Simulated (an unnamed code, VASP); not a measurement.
# Sr2MgTe3 in VASP and in the unnamed code

The input POSCAR:

```
Sr2MgTe3
1.0
   -2.2658335223      2.2658335223      9.4073892608
    2.2658335223     -2.2658335223      9.4073892608
    2.2658335223      2.2658335223     -9.4073892608
Mg Te Sr
1 3 2
Direct
    0.0000000000      0.0000000000      0.0000000000
    0.8429279411      0.8429279411      0.0000000000
    0.1570720589      0.1570720589      0.0000000000
    0.5000000000      0.5000000000      0.0000000000
    0.3336771426      0.3336771426      0.0000000000
    0.6663228574      0.6663228574      0.0000000000
```

Contents of INCAR.step1:

```
PREC = Accurate
ENCUT = 520
ISMEAR = 0
SIGMA = 0.01
LREAL = F
LASPH = T
NELM = 60
NBANDS = 29
GGA = PE
ALGO = Normal
EDIFF = 1E-4
LWAVE = T
LCHARG = F
```

The input INCAR.step2:

```
PREC = Accurate
ENCUT = 520
EDIFF = 1E-6
ISMEAR = 0
SIGMA = 0.01
LREAL = F
LASPH = T
NELM = 60
ALGO = Normal
ISIF = 2
LWAVE = F
LCHARG = F
METAGGA = R2SCAN
LMIXTAU = T
NBANDS = 29
ISTART = 1
```

The input KPOINTS:

```
regular mesh
0
Gamma
  6 6 6
```

Input for the unnamed code:

```yaml
crystal:
  lattice:
    - [-2.2658335223, 2.2658335223, 9.4073892608]
    - [2.2658335223, -2.2658335223, 9.4073892608]
    - [2.2658335223, 2.2658335223, -9.4073892608]
  atoms:
    - { symbol: Mg, position: [0.0, 0.0, 0.0] }
    - { symbol: Te, position: [0.8429279411, 0.8429279411, 0.0] }
    - { symbol: Sr, position: [0.3336771426, 0.3336771426, 0.0] }
    - { symbol: Te, position: [0.1570720589, 0.1570720589, 0.0] }
    - { symbol: Sr, position: [0.6663228574, 0.6663228574, 0.0] }
    - { symbol: Te, position: [0.5, 0.5, 0.0] }
kpoints:
  mp_grid: { grid: [6, 6, 6] }
hamiltonian:
  xc: r2scan
scf:
  occupations: { method: fixed }
  n_extra_bands: 5
output:
  forces: true
  stress: true
  eigenvalues: true
```

Alike in both runs: task single point; functional r2SCAN; k mesh 6 × 6 × 6; no spin polarisation.

|  | VASP | unnamed code |
| --- | --- | --- |
| version | VASP 6.6.1 | unnamed code |
| potentials or method | VASP PAW PBE potentials, release 64 (Mg, Te, Sr_sv) | plane waves, PAW |
| plane-wave cutoff (eV) | 520 | 500 |
| occupations | gaussian, width 0.01 eV | fixed |
| valence electrons in the cell | 40 | 78 |

VASP gave:

```
gap on the k mesh at the Fermi level (eV) : 1.88
pressure (GPa)                            : 2.8
rms of the force components (eV/Å)        : 0.040
```

Problem. What did the unnamed code give for the same quantities?

Solution. gap on the k mesh at the Fermi level (eV): 1.91; pressure (GPa): 2.7; rms of the force components (eV/Å): 0.037.

VASP's potentials were made for PBE, not for r2SCAN. VASP's potentials hold 40 valence electrons a cell and the unnamed code's 78, so a difference there can come from the potentials and not from the codes.

Neither program's run includes spin-orbit coupling.

How long it took:

|  | VASP | unnamed code |
| --- | --- | --- |
| wall time | not given | 18 s |
| run on | 1 core | 2 threads |
| processor | Intel Xeon Platinum 8259CL (Skylake/Cascade Lake) | Arm Neoverse V1 |
| launch command | `mpirun -np 1 vasp_std > vasp.out` | `dft run input.yaml --threads 2 --pin off --max-ram 3686MiB --backend cpu --events-out ev --progress --plain --runs-dir out` |

Each run was timed once on a host shared with other jobs, which can slow it. A run may also have computed things that aren't shown. The unnamed code was a development build.
